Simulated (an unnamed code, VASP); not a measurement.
# Two plane-wave programs on Mg

```
CELL_PARAMETERS angstrom
3.84099 0.00000 0.00000
-1.92050 3.32640 0.00000
0.00000 0.00000 12.54457
ATOMIC_POSITIONS crystal
Mg 0.00000 0.00000 0.09375
Mg 0.00000 0.00000 0.59375
Mg 0.00000 0.00000 0.40625
Mg 0.00000 0.00000 0.90625
Mg 0.33333 0.66667 0.15625
Mg 0.66667 0.33333 0.65625
Mg 0.33333 0.66667 0.34375
Mg 0.66667 0.33333 0.84375
```

Alike in both runs: task relaxation of cell and atoms; functional PBE; k mesh 6 × 6 × 2; occupations gaussian, width 0.1 eV; no spin polarisation.

```csv
,VASP,unnamed code
version,VASP 6.6.1,unnamed code
potentials or method,"VASP PAW PBE potentials, release 64 (Mg), cutoff 600 eV","scalar-relativistic, plane waves, PAW"
valence electrons in the cell,16,80
```

|  | VASP | unnamed code | unnamed code less VASP |
| --- | --- | --- | --- |
| gap on the k mesh at the Fermi level, each at its own relaxed structure (eV) | none | none | - |
| relaxed volume (Å³/atom) | 32.17 | 32.15 | -0.024 |
| relaxed length of the cell vector where the two differ most in proportion (Å) | 11.750 | 11.730 | -0.0194 |

A gap of «none» marks a metal or a gap that the smearing closes. VASP's potentials hold 16 valence electrons a cell and the unnamed code's 80, so a difference there can come from the potentials and not from the codes.

Noted on VASP's run: the volume moved by over 15 %.
